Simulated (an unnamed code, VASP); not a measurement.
GaN: VASP beside the unnamed code

INCAR

```
ALGO     = Normal         # electronic algorithm
EDIFF    = 1E-6           # SCF threshold, eV
ENCUT    = 520            # plane-wave cutoff, eV
ISIF     = 2              # what is computed and relaxed
ISMEAR   = 0              # smearing method
LASPH    = T              # aspherical terms in the spheres
LCHARG   = F              # write CHGCAR
LREAL    = F              # projectors in reciprocal space
LWAVE    = F              # write WAVECAR
NBANDS   = 46             # bands
NELM     = 80             # most SCF steps
PREC     = Accurate       # precision mode
SIGMA    = 0.05           # smearing width, eV
```

File KPOINTS:

```
k-points
0
Gamma
  6 6 6
```

File POSCAR:

```
GaN
1.0
    4.5070012150      0.0000000000      0.0000000000
    0.0000000000     -4.5070012150      0.0000000000
    0.0000000000      0.0000000000     -4.5070012150
Ga N
4 4
Direct
    0.0000000000      0.5000000000      0.3801864090
    0.5000000000      0.0000000000      0.5000000000
    0.5000000000      0.5000000000      0.0000000000
    0.0000000000      0.0000000000      0.0000000000
    0.7500000000      0.7500000000      0.7500000000
    0.2500000000      0.2500000000      0.7500000000
    0.2500000000      0.7500000000      0.2500000000
    0.7500000000      0.2500000000      0.2500000000
```

Input for the unnamed code:

```yaml
crystal:
  lattice:
    - [4.507001215, 0.0, 0.0]
    - [0.0, -4.507001215, 0.0]
    - [0.0, 0.0, -4.507001215]
  atoms:
    - { symbol: Ga, position: [0.0, 0.5, 0.380186409] }
    - { symbol: Ga, position: [0.5, 0.0, 0.5] }
    - { symbol: Ga, position: [0.5, 0.5, 0.0] }
    - { symbol: Ga, position: [0.0, 0.0, 0.0] }
    - { symbol: "N", position: [0.75, 0.75, 0.75] }
    - { symbol: "N", position: [0.25, 0.25, 0.75] }
    - { symbol: "N", position: [0.25, 0.75, 0.25] }
    - { symbol: "N", position: [0.75, 0.25, 0.25] }
basis:
  ecutwfc: 420
kpoints:
  mp_grid: { grid: [6, 6, 6] }
hamiltonian:
  xc: lda
scf:
  occupations: { method: gaussian, width: 0.05 }
output:
  forces: true
  stress: true
  eigenvalues: true
```

Alike in both runs: task single point; functional LDA; k mesh 6 × 6 × 6; occupations gaussian, width 0.05 eV; no spin polarisation.

|  | VASP | unnamed code |
| --- | --- | --- |
| version | VASP 6.6.1 | unnamed code |
| potentials or method | VASP PAW LDA potentials, release 64 (Ga_d, N), cutoff 520 eV | scalar-relativistic, plane waves, PAW |
| valence electrons in the cell | 72 | 72 |

VASP gave:

| Item | Value |
| --- | --- |
| gap on the k mesh at the Fermi level (eV) | 1.00 |
| least direct gap on the mesh (eV) | 1.00 |
| pressure (GPa) | 2.3 |
| traceless stress, the component that is largest in VASP (GPa) | -8.93 |
| rms of the force components (eV/Å) | 2.035 |

Problem. What did the unnamed code give for the same quantities?

Solution. gap on the k mesh at the Fermi level (eV): 1.00; least direct gap on the mesh (eV): 1.00; pressure (GPa): 1.2; traceless stress, the component that is largest in VASP (GPa): -8.73; rms of the force components (eV/Å): 1.999.

LDA's correlation is that of Perdew and Zunger in VASP and of Perdew and Wang (1992) in the unnamed code. Atom by atom the forces differ by 0.039 eV/Å (rms over components).

How long it took:

- unnamed code: 2.7 s of wall time on 2 threads of an AMD EPYC 9R45 (Zen 5), started by `dft run input.yaml --threads 2 --pin off --max-ram 5120MiB --backend cpu --events-out ev --progress --plain --runs-dir out`.

Each run was timed once on a shared host, so it is rough. A time includes anything else that the run computed. The unnamed code was a development build.
